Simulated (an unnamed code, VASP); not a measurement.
**Ga2B: VASP beside the unnamed code**

INCAR

```
ALGO     = Fast           # electronic algorithm
EDIFF    = 1E-6           # SCF threshold, eV
EDIFFG   = -0.04          # ionic threshold
ENCUT    = 600            # plane-wave cutoff, eV
GGA      = PE             # functional
IBRION   = 2              # ionic algorithm
ISIF     = 3              # what is computed and relaxed
ISMEAR   = 0              # smearing method
LASPH    = T              # aspherical terms in the spheres
LCHARG   = F              # write CHGCAR
LREAL    = F              # projectors in reciprocal space
LWAVE    = F              # write WAVECAR
NELM     = 80             # most SCF steps
NSW      = 90             # ionic steps
PREC     = Accurate       # precision mode
SIGMA    = 0.1            # smearing width, eV
```

KPOINTS

```
k-points
0
Gamma
  6 6 6
```

Contents of POSCAR:

```
Ga2B
1.0
   -2.7103432300      2.7103432300      1.8767513900
    2.7103432300     -2.7103432300      1.8767513900
    2.7103432300      2.7103432300     -1.8767513900
Ga B
4 2
Direct
    0.3750000000      0.6250000000      0.7500000000
    0.3750000000      0.1250000000      0.7500000000
    0.3750000000      0.6250000000      0.2500000000
    0.8750000000      0.6250000000      0.2500000000
    0.0000000000      0.0000000000      0.0000000000
    0.7500000000      0.2500000000      0.5000000000
```

Input for the unnamed code:

```yaml
crystal:
  lattice:
    - [-2.71034323, 2.71034323, 1.87675139]
    - [2.71034323, -2.71034323, 1.87675139]
    - [2.71034323, 2.71034323, -1.87675139]
  atoms:
    - { symbol: Ga, position: [0.375, 0.625, 0.75] }
    - { symbol: Ga, position: [0.375, 0.125, 0.75] }
    - { symbol: Ga, position: [0.375, 0.625, 0.25] }
    - { symbol: Ga, position: [0.875, 0.625, 0.25] }
    - { symbol: B, position: [0.0, 0.0, 0.0] }
    - { symbol: B, position: [0.75, 0.25, 0.5] }
basis:
  ecutwfc: 420
kpoints:
  mp_grid: { grid: [6, 6, 6] }
hamiltonian:
  xc: pbe
scf:
  occupations: { method: gaussian, width: 0.1 }
  lower_state_search: "off"
output:
  forces: true
  stress: true
  eigenvalues: true
relax:
  adjacent_minimum: "off"
  f_tol: 0.04
  max_steps: 70
  cell: { stress_tol: 0.4 }
```

Alike in both runs: task relaxation of cell and atoms; functional PBE; k mesh 6 × 6 × 6; occupations gaussian, width 0.1 eV; no spin polarisation.

|  | VASP | unnamed code |
| --- | --- | --- |
| version | VASP 6.6.1 | unnamed code |
| potentials or method | VASP PAW PBE potentials, release 64 (Ga_d, B), cutoff 600 eV | scalar-relativistic, plane waves, PAW |
| valence electrons in the cell | 58 | 58 |

|  | VASP | unnamed code | unnamed code less VASP |
| --- | --- | --- | --- |
| gap on the k mesh at the Fermi level, each at its own relaxed structure (eV) | none | none | - |
| relaxed volume (Å³/atom) | 14.72 | 14.77 | +0.051 |
| relaxed length of the cell vector where the two differ most in proportion (Å) | 5.368 | 5.370 | +0.0016 |

A gap of «none» marks a metal or a gap that the smearing closes.

Noted on VASP's run: the volume moved by over 15 %.

Run times:

|  | VASP | unnamed code |
| --- | --- | --- |
| wall time | not given | 84 s |
| run on | 1 core | 1 thread |
| processor | AMD EPYC 9R45 (Zen 5) | Intel Xeon at 2.7 GHz |
| launch command | `mpirun -np 1 vasp_std > vasp.out` | `dft run input.yaml --threads 1 --pin off --max-ram 2560MiB --backend cpu --events-out ev --progress --plain --runs-dir out` |

Each run was timed once on a shared host, so it is rough. The unnamed code's time covers its whole relaxation, of 13 steps. The unnamed code was a development build. These times show the scale of the cost.
